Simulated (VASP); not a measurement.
# Re (P6_3/mmc) in VASP: a series of runs

Re is run at these levels: LDA; tasks: electric field gradients.

Program: VASP 6.6.1. These are calculated values, not measurements. Logs are shortened: lines on timing, memory, paths and dates and some standing lists are left out, and cuts for length are marked.

## (1) The cell of the first run

The structure is hexagonal, space group P6_3/mmc (No. 194). The conventional cell has a = 2.629 Å, b = 2.629 Å, c = 4.162 Å, α = 90.00°, β = 90.00°, γ = 120.00°. Re (site symmetry -6m2) has 12 Re at 2.58 to 2.63 Å within 3.4 Å.

## (2) Electric field gradients, LDA (equal xx and yy strain of +1 %)

Contents of INCAR:

```
SYSTEM = Re
PREC = Accurate ; ENCUT = 520
EDIFF = 1E-8 ; ISMEAR = -1
SIGMA = 0.05 ; LREAL = .False.
LASPH = .True. ; NELM = 120
ALGO = Normal ; ISIF = 2
LWAVE = .False. ; LCHARG = .False.
GGA = CA ; LEFG = .True.
NBANDS = 14 ; GGA_COMPAT = .False.
```

Contents of KPOINTS:

```
regular mesh
0
Gamma
  14 14 8
  0 0 0
```

Contents of POSCAR:

```
Re
1.0
    2.6289300831      0.0000000000      0.0000000000
   -1.3144650416      2.2767202367      0.0000000000
    0.0000000000      0.0000000000      4.1620000000
Re
2
Direct
    0.3333333333      0.6666666667      0.2500000000
    0.6666666667      0.3333333333      0.7500000000
```

Potentials or basis: VASP PAW LDA potentials, release 64 (Re).

Started as:

```console
cat potpaw_LDA.64/Re/POTCAR > POTCAR
mpirun -np 1 vasp_std > vasp.out
```

OUTCAR:

```text
SYSTEM = Re
   PREC = Accurate
   ENCUT = 520
   EDIFF = 1E-8
   ISMEAR = -1
   LREAL = .False.
   LASPH = .True.
   NELM = 120
   ISIF = 2
   GGA = CA

 ion  position               nearest neighbor table
   1  0.333  0.667  0.250-   2 2.58   2 2.58   2 2.58   2 2.58   2 2.58   2 2.58
   2  0.667  0.333  0.750-   1 2.58   1 2.58   1 2.58   1 2.58   1 2.58   1 2.58

  LATTYP: Found a hexagonal cell.
 ALAT       =     2.6289300831
 C/A-ratio  =     1.5831535524

  Lattice vectors:

 A1 = (   2.6289300831,   0.0000000000,   0.0000000000)
 A2 = (  -1.3144650416,   2.2767202367,   0.0000000000)
 A3 = (   0.0000000000,   0.0000000000,   4.1620000000)

Analysis of symmetry for initial positions (statically):
=====================================================================
 Subroutine PRICEL returns:
 Original cell was already a primitive cell.

 Routine SETGRP: Setting up the symmetry group for a
 hexagonal supercell.

 Subroutine GETGRP returns: Found 24 space group operations
 (whereof 12 operations were pure point group operations)
 out of a pool of 24 trial point group operations.

The static configuration has the point symmetry D_3d.
 The point group associated with its full space group is D_6h.

Analysis of symmetry for dynamics (positions and initial velocities):
=====================================================================
 Subroutine PRICEL returns:
 Original cell was already a primitive cell.

 Routine SETGRP: Setting up the symmetry group for a
 hexagonal supercell.

 Subroutine GETGRP returns: Found 24 space group operations
 (whereof 12 operations were pure point group operations)
 out of a pool of 24 trial point group operations.

The dynamic configuration has the point symmetry D_3d.
 The point group associated with its full space group is D_6h.

 Subroutine INISYM returns: Found 24 space group operations
 (whereof 12 operations are pure point group operations),
 and found     1 'primitive' translations

----------------------------------------------------------------------------------------

                                     Primitive cell

  volume of cell :      24.9110

  direct lattice vectors                    reciprocal lattice vectors
     2.628930083  0.000000000  0.000000000     0.380382881  0.219614159  0.000000000
    -1.314465042  2.276720237  0.000000000     0.000000000  0.439228318  0.000000000
     0.000000000  0.000000000  4.162000000     0.000000000  0.000000000  0.240269101

  length of vectors
     2.628930083  2.628930083  4.162000000     0.439228318  0.439228318  0.240269101

  position of ions in fractional coordinates (direct lattice)
     0.333333333  0.666666667  0.250000000
     0.666666667  0.333333333  0.750000000

  ion indices of the primitive-cell ions
   primitive index   ion index
                 1           1
                 2           2

----------------------------------------------------------------------------------------

 KPOINTS: regular mesh

Automatic generation of k-mesh.
 Grid dimensions read from file:
 generate k-points for:   14   14    8

 Generating k-lattice:

  Cartesian coordinates                     Fractional coordinates (reciprocal lattice)
     0.027170206  0.015686726  0.000000000     0.071428571  0.000000000  0.000000000
     0.000000000  0.031373451  0.000000000     0.000000000  0.071428571  0.000000000
     0.000000000  0.000000000  0.030033638     0.000000000  0.000000000  0.125000000

  Length of vectors
     0.031373451  0.031373451  0.030033638

  Shift w.r.t. Gamma in fractional coordinates (k-lattice)
     0.000000000  0.000000000  0.000000000
[... 37 lines left out ...]
   dimension x,y,z NGXF=    40 NGYF=   40 NGZF=   64
   ions per type =               2
   NGX,Y,Z   is equivalent  to a cutoff of  12.65, 12.65, 12.78 a.u.
   NGXF,Y,Z  is equivalent  to a cutoff of  25.29, 25.29, 25.56 a.u.
 SYSTEM =  Re
   PREC   = accura    normal or accurate (medium, high low for compatibility)
   ISTART =      0    job   : 0-new  1-cont  2-samecut
   ICHARG =      2    charge: 1-file 2-atom 10-const
   ISPIN  =      1    spin polarized calculation?
   LNONCOLLINEAR =      F non collinear calculations
   LSORBIT =      F    spin-orbit coupling
   LASPH  =      T    aspherical Exc in radial PAW
   ENCUT  =  520.0 eV  38.22 Ry    6.18 a.u.   4.89  4.89  7.74*2*pi/ulx,y,z
   NELM   =    120;   NELMIN=  2; NELMDL= -5     # of ELM steps
   EDIFF  = 0.1E-07   stopping-criterion for ELM
   LREAL  =      F    real-space projection
   EDIFFG = 0.1E-06   stopping-criterion for IOM
   NSW    =      0    number of steps for IOM
   IBRION =     -1    ionic relax: 0-MD 1-quasi-New 2-CG
   NFREE  =      0    steps in history (QN), initial steepest desc. (CG)
   ISIF   =      2    stress and relaxation
   ISYM   =      2    0-nonsym 1-usesym 2-fastsym
   POTIM  = 0.5000    time-step for ionic-motion
   TEBEG  =    0.0;   TEEND  =   0.0 temperature during run
   PSTRESS=    0.0 pullay stress
   NELECT =      14.0000    total number of electrons
   NUPDOWN=      -1.0000    fix difference up-down
   EMIN   =  10.00;   EMAX   =-10.00  energy-range for DOS
   EFERMI =   0.00;   METHOD = LEGACY
   ISMEAR =    -1;   SIGMA  =   0.05  broadening in eV -4-tet -1-fermi 0-gaus
   EFERMI_NEDOS =   21; number of points for ismear=-14 and -15
   IALGO  =     38    algorithm
   IMIX   =      4    mixing-type and parameters
     AMIX     =   0.40;   BMIX     =  1.00
     AMIX_MAG =   1.60;   BMIX_MAG =  1.00
  volume/ion in A,a.u.               =      12.46        84.05
  Fermi-wavevector in a.u.,A,eV,Ry     =   1.350996  2.553011 24.833203  1.825189
  Thomas-Fermi vector in A             =   2.478454
   LORBIT       =      0    0 simple, 1 ext, 2 COOP (PROOUT), +10 PAW based schemes
   GGA     = CA    functional components
   LHFCALC =     F    Hartree Fock is set to
   AEXX    =    0.0000 exact exchange contribution
   IVDW    =     0    specifies the selected vdW correction
   LEPSILON=     F    determine dielectric tensor
   LRPA    =     F    only Hartree local field effects (RPA)
 non-spin polarized calculation
  energy-cutoff  :      520.00
  volume of cell :       24.91
 maximum number of plane-waves:       691
 NGX is ok and might be reduce to    20

 number of electron      14.0000002 magnetization

 Free energy of the ion-electron system (eV)
  ---------------------------------------------------
  ext. energy  EPLUGINS =         0.00000000
  ---------------------------------------------------
  free energy    TOTEN  =       -26.65469751 eV

  energy without entropy =      -26.64308335  energy(sigma->0) =      -26.64889043

 E-fermi :  10.0836     XC(G=0): -14.7545

 val. band max:       10.0823005501   @ k =   0.0714   0.0000   0.1250
 cond. band min:      10.0901829192   @ k =   0.4286   0.1429   0.2500
 fundamental gap:      0.0078823691
 Fermi energy:        10.0835917997

 k-point     1 :       0.0000    0.0000    0.0000
  band No.  band energies     occupation
      1      -0.8123      2.00000
      2       2.1582      2.00000
      3       7.9256      2.00000
      4       7.9256      2.00000
      5       8.2991      2.00000
      6       9.0949      2.00000
      7       9.0949      2.00000
      8      10.0165      1.58577
      9      10.0165      1.58577
     10      11.6523      0.00000
     11      14.2419      0.00000
     12      14.2419      0.00000
     13      22.6495      0.00000
     14      24.3515      0.00000
[... 377 lines left out ...]
      1       3.3588      2.00000
      2       5.1447      2.00000
      3       5.1670      2.00000
      4       6.2405      2.00000
      5       7.3794      2.00000
      6       7.8222      2.00000
      7      10.1262      0.59817
      8      13.7783      0.00000
      9      14.4064      0.00000
     10      14.8558      0.00000
     11      17.9763      0.00000
     12      18.1172      0.00000
     13      20.1829      0.00000
     14      26.8920      0.00000

 [... further k-points ...]

------------------------ aborting loop because EDIFF is reached ----------------------------------------

  FORCE on cell =-STRESS in cart. coord.  units (eV):
  Direction    XX          YY          ZZ          XY          YZ          ZX
  --------------------------------------------------------------------------------------
  -------------------------------------------------------------------------------------
  Total       11.9567257     11.9567257     14.1420045     -0.0000000      0.0000000      0.0000000
  in kB      769.0101422    769.0101421    909.5587883     -0.0000000      0.0000000      0.0000000
  external PRESSURE =     815.8596909 kB  Pullay stress =       0.0000000 kB

 VOLUME and BASIS-vectors are now :
 -----------------------------------------------------------------------------
  energy-cutoff  :      520.00
  volume of cell :       24.91
      direct lattice vectors                 reciprocal lattice vectors
     2.628930083  0.000000000  0.000000000     0.380382881  0.219614159  0.000000000
    -1.314465042  2.276720237  0.000000000     0.000000000  0.439228318  0.000000000
     0.000000000  0.000000000  4.162000000     0.000000000  0.000000000  0.240269101

 POSITION                                       TOTAL-FORCE (eV/Angst)
 -----------------------------------------------------------------------------------
     -0.00000      1.51781      1.04050         0.000000      0.000000      0.000000
      1.31447      0.75891      3.12150        -0.000000     -0.000000      0.000000
 -----------------------------------------------------------------------------------
    total drift:                                0.000000     -0.000000     -0.000000

  FREE ENERGIE OF THE ION-ELECTRON SYSTEM (eV)
  ---------------------------------------------------
  free  energy   TOTEN  =       -26.6546975056 eV

  energy  without entropy=      -26.6430833453  energy(sigma->0) =      -26.64889043

 Electric field gradients (V/A^2)
---------------------------------------------------------------------
 ion       V_xx      V_yy      V_zz      V_xy      V_xz      V_yz
---------------------------------------------------------------------
   1      62.253    62.253  -124.506     0.000     0.000    -0.000
   2      62.253    62.253  -124.506     0.000    -0.000     0.000
---------------------------------------------------------------------

 Electric field gradients after diagonalization (V/A^2)
 (convention: |V_zz| > |V_xx| > |V_yy|)
----------------------------------------------------------------------
 ion       V_xx      V_yy      V_zz     asymmetry (V_yy - V_xx)/ V_zz
----------------------------------------------------------------------
   1      62.253    62.253  -124.506       0.000
   2      62.253    62.253  -124.506       0.000
----------------------------------------------------------------------

           NMR quadrupolar parameters

 Cq : quadrupolar parameter    Cq=e*Q*V_zz/h
 eta: asymmetry parameters     (V_yy - V_xx)/ V_zz
 Q  : nuclear electric quadrupole moment in mb (millibarn)
----------------------------------------------------------------------
 ion       Cq(MHz)       eta       Q (mb)
----------------------------------------------------------------------
   1      -0.301       0.000       1.000
   2      -0.301       0.000       1.000
----------------------------------------------------------------------
```

It took 33 s on 1 thread of Intel Xeon (Emerald Rapids), shared host; peak memory 0.16 GiB.

What came out:

| Quantity | Value |
| --- | --- |
| Free energy | -26.6547 eV |
| Pressure | 81.6 GPa |
| Band gap on the k mesh | zero (bands 7 and 8 overlap by 4.23 eV) |
| Largest electric field gradient by atom | Re -124.5 V/Å² |

Levels at points of the mesh, in eV from the Fermi level:
| k point | band 4 | band 5 | band 6 | band 7 | band 8 | band 9 | band 10 | band 11 |
| --- | --- | --- | --- | --- | --- | --- | --- | --- |
| (0.00, 0.00, 0.00) | -2.16 | -1.78 | -0.99 | -0.99 | -0.07 | -0.07 | 1.57 | 4.16 |
| (0.50, 0.00, 0.00) | -2.75 | -1.66 | -1.37 | -0.49 | 4.86 | 5.65 | 5.79 | 7.73 |
| (0.00, 0.00, 0.50) | -2.68 | -2.37 | -2.37 | -2.37 | -2.37 | 3.25 | 3.25 | 3.25 |
| (0.50, 0.00, 0.50) | -5.09 | 0.32 | 0.32 | 1.51 | 1.51 | 5.32 | 5.32 | 6.10 |

Electric field gradients, principal values (V/Å²):
| atom | least | middle | greatest (by size) |
| --- | --- | --- | --- |
| 1 Re | 62.253 | 62.253 | -124.506 |
| 2 Re | 62.253 | 62.253 | -124.506 |

Caveat: the cell differs from its parent crystal (equal xx and yy strain of +1 %); the stress differs along the axes, from 77 to 91 GPa; without QUAD_EFG the Cq values of the log hold for a quadrupole moment of 1 mb, not for the nuclei; spin-orbit coupling is left out, which moves the levels of the heavy elements.

## (3) Electric field gradients, LDA (equal xx and yy strain of -2 %)

Contents of INCAR:

```
  ALGO = Normal
  EDIFF = 1E-8
  ENCUT = 520
  GGA_COMPAT = False
  ISIF = 2
  ISMEAR = -1
  LASPH = True
  LCHARG = False
  LEFG = True
  LREAL = False
  LWAVE = False
  NBANDS = 14
  NELM = 120
  PREC = Accurate
  SIGMA = 0.05
```

Contents of KPOINTS:

```
k-points
0
Gamma
  14 14 8
```

Contents of POSCAR:

```
Re
1.0
    2.5508430510      0.0000000000      0.0000000000
   -1.2754215255      2.2090948832      0.0000000000
    0.0000000000      0.0000000000      4.1620000000
Re
2
Direct
    0.3333333333      0.6666666667      0.2500000000
    0.6666666667      0.3333333333      0.7500000000
```

Potentials or basis: VASP PAW LDA potentials, release 64 (Re).

Started as:

```console
cat potpaw_LDA.64/Re/POTCAR > POTCAR
mpirun -np 1 vasp_std > vasp.out
```

OUTCAR:

```text
EDIFF = 1E-8
   ENCUT = 520
   ISIF = 2
   ISMEAR = -1
   LASPH = True
   LREAL = False
   NELM = 120
   PREC = Accurate

 ion  position               nearest neighbor table
   1  0.333  0.667  0.250-   2 2.55   2 2.55   2 2.55   2 2.55   2 2.55   2 2.55
   2  0.667  0.333  0.750-   1 2.55   1 2.55   1 2.55   1 2.55   1 2.55   1 2.55

  LATTYP: Found a hexagonal cell.
 ALAT       =     2.5508430510
 C/A-ratio  =     1.6316174366

  Lattice vectors:

 A1 = (   2.5508430510,   0.0000000000,   0.0000000000)
 A2 = (  -1.2754215255,   2.2090948832,   0.0000000000)
 A3 = (   0.0000000000,   0.0000000000,   4.1620000000)

[... 621 lines left out ...]
  free  energy   TOTEN  =       -25.7031107822 eV

  energy  without entropy=      -25.6936501335  energy(sigma->0) =      -25.69838046

 Electric field gradients (V/A^2)
---------------------------------------------------------------------
 ion       V_xx      V_yy      V_zz      V_xy      V_xz      V_yz
---------------------------------------------------------------------
   1      30.471    30.470   -60.941    -0.000     0.000    -0.000
   2      30.471    30.470   -60.941    -0.000    -0.000     0.000
---------------------------------------------------------------------

 Electric field gradients after diagonalization (V/A^2)
 (convention: |V_zz| > |V_xx| > |V_yy|)
----------------------------------------------------------------------
 ion       V_xx      V_yy      V_zz     asymmetry (V_yy - V_xx)/ V_zz
----------------------------------------------------------------------
   1      30.471    30.470   -60.941       0.000
   2      30.471    30.470   -60.941       0.000
----------------------------------------------------------------------

           NMR quadrupolar parameters

 Cq : quadrupolar parameter    Cq=e*Q*V_zz/h
 eta: asymmetry parameters     (V_yy - V_xx)/ V_zz
 Q  : nuclear electric quadrupole moment in mb (millibarn)
----------------------------------------------------------------------
 ion       Cq(MHz)       eta       Q (mb)
----------------------------------------------------------------------
   1      -0.147       0.000       1.000
   2      -0.147       0.000       1.000
----------------------------------------------------------------------
```

stdout:

```text
POSCAR found type information on POSCAR Re
 POSCAR found :  1 types and       2 ions
 scaLAPACK will be used
 LDA part: xc-table for (Slater(with rela. corr.)+CA(PZ))
 , standard interpolation
 POSCAR, INCAR and KPOINTS ok, starting setup
 FFT: planning ... GRIDC
 FFT: planning ... GRID_SOFT
 FFT: planning ... GRID
 WAVECAR not read
 entering main loop
ion   1

ion   2
```

Wall time 31 s (1 thread of Intel Xeon (Emerald Rapids), shared host); peak memory 0.15 GiB.

Results:

- Free energy: -25.7031 eV
- Pressure: 131.5 GPa
- Band gap on the k mesh: zero (bands 7 and 8 overlap by 4.56 eV)
- Largest electric field gradient by atom: Re -60.9 V/Å²

Electric field gradients, principal values (V/Å²):
```csv
atom,least,middle,greatest (by size)
1 Re,30.470,30.471,-60.941
2 Re,30.470,30.471,-60.941
```

Caveat: the cell differs from its parent crystal (equal xx and yy strain of -2 %); the stress differs along the axes, from 125 to 135 GPa; without QUAD_EFG the Cq values of the log hold for a quadrupole moment of 1 mb, not for the nuclei; spin-orbit coupling is left out, which moves the levels of the heavy elements.

(Continued in part 2 of 2.)

The gap in the log of VASP goes by the Fermi energy; the results here count the filled bands.